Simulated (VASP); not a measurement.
# Ag in VASP: single point with PBE

Aim: the single point of Ag with PBE.

Everything below comes from runs of VASP 6.6.1. Logs are shortened: lines on timing, memory, paths and dates and some standing lists are left out, and cuts for length are marked.

## (1) The cell of the first run

The cell holds a sublattice, 2 atoms: a = 4.967 Å, b = 4.967 Å, c = 6.031 Å, α = 65.69°, β = 65.69°, γ = 60.00°.

## (2) Single point, PBE

INCAR

```
  ALGO = Normal
  EDIFF = 1E-6
  ENCUT = 400
  GGA = PE
  GGA_COMPAT = False
  ISIF = 2
  ISMEAR = 0
  LASPH = True
  LCHARG = False
  LREAL = False
  LWAVE = False
  NBANDS = 18
  NELM = 120
  PREC = Accurate
  SIGMA = 0.1
```

KPOINTS

```
k-points
0
Gamma
  6 6 6
```

POSCAR

```
Ag
1.0
   -2.4832662749      4.3011433568      0.0000000000
   -4.9665325498      0.0000000000      0.0000000000
   -2.4832662749      1.4337144523      5.3060202200
Ag
2
Direct
    0.5000000000      0.5000000000      0.5000000000
    0.0000000000      0.0000000000      0.0000000000
```

Potentials or basis: VASP PAW PBE potentials, release 64 (Ag).

Started as:

```bash
cat potpaw_PBE.64/Ag/POTCAR > POTCAR
mpirun -np 1 vasp_std > vasp.out
```

OUTCAR:

```text
EDIFF = 1E-6
   ENCUT = 400
   GGA = PE
   ISIF = 2
   ISMEAR = 0
   LASPH = True
   LREAL = False
   NELM = 120
   PREC = Accurate

 ion  position               nearest neighbor table
   1  0.500  0.500  0.500-
   2  0.000  0.000  0.000-

  LATTYP: Found a trigonal (rhomboedric) cell.
 ALAT       =     6.0312518682
 COS(alpha) =     0.6609516415

  Lattice vectors:

 A1 = (   0.0000000000,  -2.8674289045,   5.3060202200)
 A2 = (   2.4832662749,   1.4337144523,   5.3060202200)
 A3 = (  -2.4832662749,   1.4337144523,   5.3060202200)

Analysis of symmetry for initial positions (statically):
=====================================================================
 Subroutine PRICEL returns following result:

  LATTYP: Found a trigonal (rhomboedric) cell.
 ALAT       =     3.9064832223
 COS(alpha) =     0.1918264184

  Lattice vectors:

 A1 = (  -2.4832662749,  -1.4337144523,   2.6530101100)
 A2 = (   2.4832662749,  -1.4337144523,   2.6530101100)
 A3 = (   0.0000000000,   2.8674289046,   2.6530101100)

   2 primitive cells build up your supercell.

 Routine SETGRP: Setting up the symmetry group for a
 trigonal (rhombohedral) supercell.

 Subroutine GETGRP returns: Found 12 space group operations
 (whereof 12 operations were pure point group operations)
 out of a pool of 12 trial point group operations.

The static configuration has the point symmetry D_3d.

Analysis of symmetry for dynamics (positions and initial velocities):
=====================================================================
 Subroutine PRICEL returns following result:

  LATTYP: Found a trigonal (rhomboedric) cell.
 ALAT       =     3.9064832223
 COS(alpha) =     0.1918264184

  Lattice vectors:

 A1 = (  -2.4832662749,  -1.4337144523,   2.6530101100)
 A2 = (   2.4832662749,  -1.4337144523,   2.6530101100)
 A3 = (   0.0000000000,   2.8674289046,   2.6530101100)

   2 primitive cells build up your supercell.

 Routine SETGRP: Setting up the symmetry group for a
 trigonal (rhombohedral) supercell.

 Subroutine GETGRP returns: Found 12 space group operations
 (whereof 12 operations were pure point group operations)
 out of a pool of 12 trial point group operations.

The dynamic configuration has the point symmetry D_3d.

 Subroutine INISYM returns: Found 12 space group operations
 (whereof 12 operations are pure point group operations),
[... 88 lines left out ...]
   ISPIN  =      1    spin polarized calculation?
   LNONCOLLINEAR =      F non collinear calculations
   LSORBIT =      F    spin-orbit coupling
   LASPH  =      T    aspherical Exc in radial PAW
   ENCUT  =  400.0 eV  29.40 Ry    5.42 a.u.   8.10  8.10  9.84*2*pi/ulx,y,z
   NELM   =    120;   NELMIN=  2; NELMDL= -5     # of ELM steps
   EDIFF  = 0.1E-05   stopping-criterion for ELM
   LREAL  =      F    real-space projection
   EDIFFG = 0.1E-04   stopping-criterion for IOM
   NSW    =      0    number of steps for IOM
   IBRION =     -1    ionic relax: 0-MD 1-quasi-New 2-CG
   NFREE  =      0    steps in history (QN), initial steepest desc. (CG)
   ISIF   =      2    stress and relaxation
   ISYM   =      2    0-nonsym 1-usesym 2-fastsym
   POTIM  = 0.5000    time-step for ionic-motion
   TEBEG  =    0.0;   TEEND  =   0.0 temperature during run
   PSTRESS=    0.0 pullay stress
   NELECT =      22.0000    total number of electrons
   NUPDOWN=      -1.0000    fix difference up-down
   EMIN   =  10.00;   EMAX   =-10.00  energy-range for DOS
   EFERMI =   0.00;   METHOD = LEGACY
   ISMEAR =     0;   SIGMA  =   0.10  broadening in eV -4-tet -1-fermi 0-gaus
   EFERMI_NEDOS =   21; number of points for ismear=-14 and -15
   IALGO  =     38    algorithm
   IMIX   =      4    mixing-type and parameters
     AMIX     =   0.40;   BMIX     =  1.00
     AMIX_MAG =   1.60;   BMIX_MAG =  1.00
  volume/ion in A,a.u.               =      56.67       382.45
  Fermi-wavevector in a.u.,A,eV,Ry     =   0.947866  1.791207 12.224158  0.898450
  Thomas-Fermi vector in A             =   2.076000
   LORBIT       =      0    0 simple, 1 ext, 2 COOP (PROOUT), +10 PAW based schemes
   GGA     = PE    functional components
   LHFCALC =     F    Hartree Fock is set to
   AEXX    =    0.0000 exact exchange contribution
   IVDW    =     0    specifies the selected vdW correction
   LEPSILON=     F    determine dielectric tensor
   LRPA    =     F    only Hartree local field effects (RPA)
 non-spin polarized calculation
 Gauss-broadening in eV      SIGMA  =   0.10
  energy-cutoff  :      400.00
  volume of cell :      113.35
 maximum number of plane-waves:      2078
   NGX = 17   NGY = 17   NGZ = 19

 number of electron      22.0000006 magnetization

 Free energy of the ion-electron system (eV)
  ---------------------------------------------------
  ext. energy  EPLUGINS =         0.00000000
  ---------------------------------------------------
  free energy    TOTEN  =        -2.03914297 eV

  energy without entropy =       -2.03095867  energy(sigma->0) =       -2.03505082

 E-fermi :  -0.6446     XC(G=0):  -6.4461

 val. band max:       -0.6626966835   @ k =  -0.1667   0.5000   0.1667
 cond. band min:      -0.6388363554   @ k =  -0.3333   0.5000   0.1667
 fundamental gap:      0.0238603281
 Fermi energy:        -0.6445950270

 k-point     1 :       0.0000    0.0000    0.0000
  band No.  band energies     occupation
      1      -3.9924      2.00000
      2      -3.9924      2.00000
      3      -3.9354      2.00000
      4      -3.8713      2.00000
      5      -3.8713      2.00000
      6      -3.6517      2.00000
[... 481 lines left out ...]
      5      -3.7380      2.00000
      6      -3.7133      2.00000
[... 10 lines left out ...]
     17       8.0513      0.00000
     18       8.4463      0.00000

 [... further k-points ...]

------------------------ aborting loop because EDIFF is reached ----------------------------------------

  FORCE on cell =-STRESS in cart. coord.  units (eV):
  Direction    XX          YY          ZZ          XY          YZ          ZX
  --------------------------------------------------------------------------------------
  -------------------------------------------------------------------------------------
  Total       -2.5011462     -2.5011462     -3.0322634      0.0000000     -0.0000000      0.0000000
  in kB      -35.3544068    -35.3544068    -42.8618985      0.0000000     -0.0000000      0.0000000
  external PRESSURE =     -37.8569040 kB  Pullay stress =       0.0000000 kB

 VOLUME and BASIS-vectors are now :
 -----------------------------------------------------------------------------
  energy-cutoff  :      400.00
  volume of cell :      113.35
      direct lattice vectors                 reciprocal lattice vectors
    -2.483266275  4.301143357  0.000000000     0.000000000  0.232496319 -0.062821723
    -4.966532550  0.000000000  0.000000000    -0.201347719 -0.116248160 -0.062821723
    -2.483266275  1.433714452  5.306020220     0.000000000  0.000000000  0.188465169

 POSITION                                       TOTAL-FORCE (eV/Angst)
 -----------------------------------------------------------------------------------
     -4.96653      2.86743      2.65301         0.000000     -0.000000      0.000000
      0.00000      0.00000      0.00000        -0.000000      0.000000     -0.000000
 -----------------------------------------------------------------------------------
    total drift:                               -0.000000     -0.000000     -0.000000

  FREE ENERGIE OF THE ION-ELECTRON SYSTEM (eV)
  ---------------------------------------------------
  free  energy   TOTEN  =        -2.0391429689 eV

  energy  without entropy=       -2.0309586743  energy(sigma->0) =       -2.03505082
```

It took 31 s on 1 thread of AMD EPYC 7R43 (Zen 3), shared host; peak memory 0.16 GiB.

Results:

* Free energy: -2.0391 eV
* Pressure: -3.8 GPa
* Band gap on the k mesh: zero (band 11 reaches -0.37 eV, above the bottom of band 12 at -1.65 eV)

Stress tensor (GPa, compression positive):
```
-3.54  0.00  0.00
 0.00 -3.54  0.00
 0.00  0.00 -4.29
```
